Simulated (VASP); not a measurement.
# Nb4Si4Ir3 (a cell with a defect) in VASP: single point with PBEsol

Aim: the single point of Nb4Si4Ir3 (a cell with a defect) with PBEsol.

Program: VASP 6.6.1. These are calculated values, not measurements. Logs are shortened: lines on timing, memory, paths and dates and some standing lists are left out, and cuts for length are marked.

### 1 The cell of the first run

The cell holds a defect, 11 atoms: a = 6.280 Å, b = 3.753 Å, c = 7.268 Å, α = 89.38°, β = 90.10°, γ = 92.72°.

### 2 Single point, PBEsol

File POSCAR:

```
Nb4Si4Ir3
1.0
    6.2779890000     -0.1498190000     -0.0051530000
   -0.0886570000      3.7518680000      0.0204450000
   -0.0058480000      0.0392060000      7.2683770000
Si Nb Ir
4 4 3
Direct
    0.7186780000      0.2492470000      0.3821050000
    0.7679270000      0.7282510000      0.8772650000
    0.2259340000      0.2719980000      0.1200420000
    0.2815670000      0.7462990000      0.6124430000
    0.9694430000      0.2467190000      0.6821480000
    0.5023460000      0.7448440000      0.1452830000
    0.4706590000      0.2933110000      0.8253180000
    0.0344680000      0.7529040000      0.3295440000
    0.3295340000      0.2303670000      0.4300470000
    0.1458350000      0.7419090000      0.9601100000
    0.6573060000      0.7395740000      0.5534070000
```

File INCAR.step1:

```
PREC = Accurate ; ENCUT = 400
EDIFF = 1E-6 ; ISMEAR = -5
SIGMA = 0.1 ; LREAL = F
LASPH = T ; NELM = 120
ALGO = Normal ; ISIF = 2
LWAVE = F ; LCHARG = T
LMAXMIX = 4 ; GGA = PS
NBANDS = 58 ; GGA_COMPAT = F
NEDOS = 2001 ; LORBIT = 11
```

File KPOINTS.step1:

```
regular mesh
0
Gamma
  3 5 3
```

File INCAR.step2:

```
PREC = Accurate ; ENCUT = 400
EDIFF = 1E-6 ; ISMEAR = -5
SIGMA = 0.1 ; LREAL = F
LASPH = T ; NELM = 120
ALGO = Normal ; ISIF = 2
LWAVE = F ; LCHARG = F
LMAXMIX = 4 ; GGA = PS
LORBIT = 11 ; NEDOS = 1001
ICHARG = 11 ; GGA_COMPAT = F
```

File KPOINTS.step2:

```
regular mesh
0
Gamma
  5 8 5
```

Potentials or basis: VASP PAW PBE potentials, release 64 (Si, Nb_sv, Ir).

Launch:

```bash
> cat potpaw_PBE.64/Si/POTCAR potpaw_PBE.64/Nb_sv/POTCAR potpaw_PBE.64/Ir/POTCAR > POTCAR
> cp INCAR.step1 INCAR
> cp KPOINTS.step1 KPOINTS
> mpirun -np 1 vasp_std > vasp.out
> cp INCAR.step2 INCAR
> cp KPOINTS.step2 KPOINTS
> mpirun -np 1 vasp_std > vasp.out
```

OUTCAR:

```text
PREC = Accurate
   ENCUT = 400
   EDIFF = 1E-6
   ISMEAR = -5
   LREAL = F
   LASPH = T
   NELM = 120
   ISIF = 2
   GGA = PS
   LORBIT = 11
   ICHARG = 11

 ion  position               nearest neighbor table
   1  0.719  0.249  0.382-  11 2.28  11 2.29   9 2.47   5 2.69   8 2.70   8 2.81   6 2.87   6 2.90

   2  0.768  0.728  0.877-  10 2.45   7 2.45  11 2.45   6 2.57   5 2.67   5 2.68   7 2.91
   3  0.226  0.272  0.120-  10 2.18  10 2.35   9 2.35   6 2.43   7 2.64   6 2.70   8 2.70   8 2.70

   4  0.282  0.746  0.612-   9 2.25   9 2.39  11 2.40   8 2.57   7 2.61  10 2.67   5 2.69   7 2.80
                             5 2.83
   5  0.969  0.247  0.682-   2 2.67   2 2.68   1 2.69   4 2.69   4 2.83  11 2.83  11 2.91   9 2.92
                            10 2.94  10 3.00
   6  0.502  0.745  0.145-   3 2.43   2 2.57  10 2.61   3 2.70   1 2.87   7 2.89   1 2.90   9 2.99
                             9 3.01  11 3.12
   7  0.471  0.293  0.825-   2 2.45   4 2.61   3 2.64  11 2.80   4 2.80  10 2.89   6 2.89   2 2.91
                            10 2.99   9 3.01  11 3.15
   8  0.034  0.753  0.330-   4 2.57   9 2.62   3 2.70   1 2.70   3 2.70  10 2.78   1 2.81   9 2.85
                            11 2.87
   9  0.330  0.230  0.430-   4 2.25   3 2.35   4 2.39   1 2.47   8 2.62   8 2.85  11 2.89   5 2.92
                            11 2.96   6 2.99   6 3.01   7 3.01
  10  0.146  0.742  0.960-   3 2.18   3 2.35   2 2.45   6 2.61   4 2.67   8 2.78   7 2.89   5 2.94
                             7 2.99   5 3.00
  11  0.657  0.740  0.553-   1 2.28   1 2.29   4 2.40   2 2.45   7 2.80   5 2.83   8 2.87   9 2.89
                             5 2.91   9 2.96   6 3.12   7 3.15

  LATTYP: Found a triclinic cell.
 ALAT       =     3.7529710299
 B/A-ratio  =     1.6732819046
 C/A-ratio  =     1.9367282704
 COS(alpha) =     0.0017535841
 COS(beta)  =     0.0108589954
 COS(gamma) =     0.0474712473

  Lattice vectors:

 A1 = (  -0.0886570000,   3.7518680000,   0.0204450000)
 A2 = (  -6.2779890000,   0.1498190000,   0.0051530000)
 A3 = (  -0.0058480000,   0.0392060000,   7.2683770000)

Analysis of symmetry for initial positions (statically):
=====================================================================
 Subroutine PRICEL returns:
 Original cell was already a primitive cell.

 Routine SETGRP: Setting up the symmetry group for a
 triclinic supercell.

 Subroutine GETGRP returns: Found  1 space group operations
 (whereof  1 operations were pure point group operations)
 out of a pool of  2 trial point group operations.

The static configuration has the point symmetry C_1 .

Analysis of symmetry for dynamics (positions and initial velocities):
=====================================================================
 Subroutine PRICEL returns:
 Original cell was already a primitive cell.

 Routine SETGRP: Setting up the symmetry group for a
 triclinic supercell.

 Subroutine GETGRP returns: Found  1 space group operations
 (whereof  1 operations were pure point group operations)
 out of a pool of  2 trial point group operations.

The dynamic configuration has the point symmetry C_1 .

 Subroutine INISYM returns: Found  1 space group operations
 (whereof  1 operations are pure point group operations),
 and found     1 'primitive' translations

----------------------------------------------------------------------------------------

                                     Primitive cell

  volume of cell :     171.0991

  direct lattice vectors                    reciprocal lattice vectors
     6.277989000 -0.149819000 -0.005153000     0.159376625  0.003765497  0.000107920
    -0.088657000  3.751868000  0.020445000     0.006363209  0.266692072 -0.001433431
    -0.005848000  0.039206000  7.268377000     0.000095093 -0.000747501  0.137586405

  length of vectors
     6.279778513  3.752971030  7.268485091     0.159421138  0.266771824  0.137588469

  position of ions in fractional coordinates (direct lattice)
     0.718678000  0.249247000  0.382105000
     0.767927000  0.728251000  0.877265000
     0.225934000  0.271998000  0.120042000
     0.281567000  0.746299000  0.612443000
     0.969443000  0.246719000  0.682148000
[... 45 lines left out ...]
 ===========================================

 Found    101 irreducible k-points:

 Following reciprocal coordinates:
            Coordinates               Weight
  0.000000  0.000000  0.000000      1.000000
  0.200000  0.000000  0.000000      2.000000
  0.400000  0.000000  0.000000      2.000000
 -0.000000  0.125000 -0.000000      2.000000
  0.200000  0.125000  0.000000      2.000000
  0.400000  0.125000  0.000000      2.000000
[... 16 lines left out ...]
  0.200000  0.000000  0.200000      2.000000
  0.400000  0.000000  0.200000      2.000000
 [... further k-points ...]
   k-points           NKPTS =    101   k-points in BZ     NKDIM =    101   number of bands    NBANDS=     57
   number of dos      NEDOS =   1001   number of ions     NIONS =     11
   total plane-waves  NPLWV =  48384
   dimension x,y,z NGX =    42 NGY =   24 NGZ =   48
   dimension x,y,z NGXF=    84 NGYF=   48 NGZF=   96
   ions per type =               4   4   3
   NGX,Y,Z   is equivalent  to a cutoff of  11.12, 10.63, 10.98 a.u.
   NGXF,Y,Z  is equivalent  to a cutoff of  22.24, 21.26, 21.96 a.u.
 SYSTEM =  unknown system
   PREC   = accura    normal or accurate (medium, high low for compatibility)
   ISTART =      0    job   : 0-new  1-cont  2-samecut
   ICHARG =     11    charge: 1-file 2-atom 10-const
   ISPIN  =      1    spin polarized calculation?
   LNONCOLLINEAR =      F non collinear calculations
   LSORBIT =      F    spin-orbit coupling
   LASPH  =      T    aspherical Exc in radial PAW
   ENCUT  =  400.0 eV  29.40 Ry    5.42 a.u.  10.24  6.12 11.85*2*pi/ulx,y,z
   NELM   =    120;   NELMIN=  2; NELMDL=  0     # of ELM steps
   EDIFF  = 0.1E-05   stopping-criterion for ELM
   LREAL  =      F    real-space projection
   EDIFFG = 0.1E-04   stopping-criterion for IOM
   NSW    =      0    number of steps for IOM
   IBRION =     -1    ionic relax: 0-MD 1-quasi-New 2-CG
   NFREE  =      0    steps in history (QN), initial steepest desc. (CG)
   ISIF   =      2    stress and relaxation
   ISYM   =      2    0-nonsym 1-usesym 2-fastsym
   POTIM  = 0.5000    time-step for ionic-motion
   TEBEG  =    0.0;   TEEND  =   0.0 temperature during run
   PSTRESS=    0.0 pullay stress
   NELECT =      95.0000    total number of electrons
   NUPDOWN=      -1.0000    fix difference up-down
   EMIN   =  10.00;   EMAX   =-10.00  energy-range for DOS
   EFERMI =   0.00;   METHOD = LEGACY
   ISMEAR =    -5;   SIGMA  =   0.10  broadening in eV -4-tet -1-fermi 0-gaus
   EFERMI_NEDOS =   21; number of points for ismear=-14 and -15
   IALGO  =     38    algorithm
   IMIX   =      4    mixing-type and parameters
     AMIX     =   0.40;   BMIX     =  1.00
     AMIX_MAG =   1.60;   BMIX_MAG =  1.00
  volume/ion in A,a.u.               =      15.55       104.97
  Fermi-wavevector in a.u.,A,eV,Ry     =   1.345551  2.542723 24.633450  1.810508
  Thomas-Fermi vector in A             =   2.473455
   LORBIT       =     11    0 simple, 1 ext, 2 COOP (PROOUT), +10 PAW based schemes
   GGA     = PS    functional components
   LHFCALC =     F    Hartree Fock is set to
   AEXX    =    0.0000 exact exchange contribution
   IVDW    =     0    specifies the selected vdW correction
   LEPSILON=     F    determine dielectric tensor
   LRPA    =     F    only Hartree local field effects (RPA)
 non-spin polarized calculation
 Fermi weights with tetrahedron method with Bloechl corrections
  energy-cutoff  :      400.00
  volume of cell :      171.10
 maximum number of plane-waves:      3133
 NGX is ok and might be reduce to    42

 number of electron      94.9999994 magnetization

 Free energy of the ion-electron system (eV)
  ---------------------------------------------------
  ext. energy  EPLUGINS =         0.00000000
  ---------------------------------------------------
  free energy    TOTEN  =      -101.93782540 eV

  energy without entropy =     -101.93782540  energy(sigma->0) =     -101.93782540

 E-fermi :  10.5062     XC(G=0): -12.4372

 val. band max:       10.5344342546   @ k =  -0.4000  -0.1250   0.4000
 cond. band min:      10.4361490981   @ k =   0.0000   0.2500   0.4000
 fundamental gap:     -0.0982851565
 Fermi energy:        10.5061962715

 k-point     1 :       0.0000    0.0000    0.0000
  band No.  band energies     occupation
      1     -44.5456      2.00000
      2     -44.4824      2.00000
      3     -44.4107      2.00000
      4     -44.3368      2.00000
      5     -20.7690      2.00000
      6     -20.7415      2.00000
[... 1429 lines left out ...]
     56      12.6862      0.00000
     57      12.9584      0.00000

 [... further k-points ...]

------------------------ aborting loop because EDIFF is reached ----------------------------------------

  FORCE on cell =-STRESS in cart. coord.  units (eV):
  Direction    XX          YY          ZZ          XY          YZ          ZX
  --------------------------------------------------------------------------------------
  -------------------------------------------------------------------------------------
  Total        8.2119728      9.1461802      6.0284963      6.5925482     -3.6251298      1.7961128
  in kB       76.8971917     85.6451417     56.4510442     61.7328446    -33.9458386     16.8188611
  external PRESSURE =      72.9977925 kB  Pullay stress =       0.0000000 kB

 VOLUME and BASIS-vectors are now :
 -----------------------------------------------------------------------------
  energy-cutoff  :      400.00
  volume of cell :      171.10
      direct lattice vectors                 reciprocal lattice vectors
     6.277989000 -0.149819000 -0.005153000     0.159376625  0.003765497  0.000107920
    -0.088657000  3.751868000  0.020445000     0.006363209  0.266692072 -0.001433431
    -0.005848000  0.039206000  7.268377000     0.000095093 -0.000747501  0.137586405

 POSITION                                       TOTAL-FORCE (eV/Angst)
 -----------------------------------------------------------------------------------
      4.48752      0.84245      2.77868         0.627125     -0.104812     -1.921200
      4.75134      2.65165      6.38722         1.220886      1.005588      0.529409
      1.39359      0.99136      0.87691        -0.869487     -2.893811      0.645880
      1.69793      2.78184      4.46527        -1.074962     -0.798214      2.262152
      6.06029      0.80716      4.95816         0.430154      0.184275      0.065314
      3.08684      2.72499      1.06861         2.853645      1.177133      2.995362
      2.92396      1.06231      6.00229        -0.571930     -2.312428     -0.500353
      0.14771      2.83255      2.41047        -1.868496     -0.333064     -0.825353
      2.04587      0.83180      3.12876         1.912976      1.653469     -0.183467
      0.84416      2.79934      6.99286        -1.769317      2.074052     -3.420278
      4.05776      2.69800      4.03410        -0.890594      0.347812      0.352534
 -----------------------------------------------------------------------------------
    total drift:                                0.019795      0.010853      0.019495

  FREE ENERGIE OF THE ION-ELECTRON SYSTEM (eV)
  ---------------------------------------------------
  free  energy   TOTEN  =      -101.9378254037 eV

  energy  without entropy=     -101.9378254037  energy(sigma->0) =     -101.93782540

 total charge

# of ion       s       p       d       tot
------------------------------------------
    1        0.753   0.947   0.000   1.700
    2        0.765   0.935   0.000   1.700
    3        0.760   1.027   0.000   1.787
    4        0.744   0.980   0.000   1.725
    5        2.155   6.019   2.411  10.585
    6        2.173   6.021   2.505  10.699
    7        2.166   6.025   2.468  10.659
    8        2.168   6.025   2.436  10.629
    9        0.740   0.842   7.281   8.863
   10        0.752   0.820   7.242   8.814
   11        0.730   0.822   7.275   8.827
--------------------------------------------------
tot         13.907  30.465  31.617  75.988
```

Wall time 23 min (1 thread of Intel Xeon 8259CL, shared host); peak memory 0.59 GiB.

Results:

| Property | Result |
| --- | --- |
| Valence electrons inside the program's atomic spheres | Si 1.70, 1.79, 1.73 (each value once); Nb 10.59, 10.70, 10.66, 10.63; Ir 8.86, 8.81, 8.83 |

Levels at points of the mesh, in eV from the Fermi level:
| k point | band 46 | band 47 | band 48 | band 49 | band 50 | band 51 |
| --- | --- | --- | --- | --- | --- | --- |
| (0.00, 0.00, 0.00) | -0.38 | -0.06 | 0.30 | 0.65 | 0.80 | 0.84 |
| (0.00, 0.50, 0.00) | -0.64 | -0.55 | 0.13 | 0.37 | 0.73 | 0.89 |

Caveat: the PAW data sets were made with another functional, which shifts forces and pressure a little; spin-orbit coupling is left out, which moves the levels of the heavy elements; tetrahedron occupations give inexact forces and stress in metals.
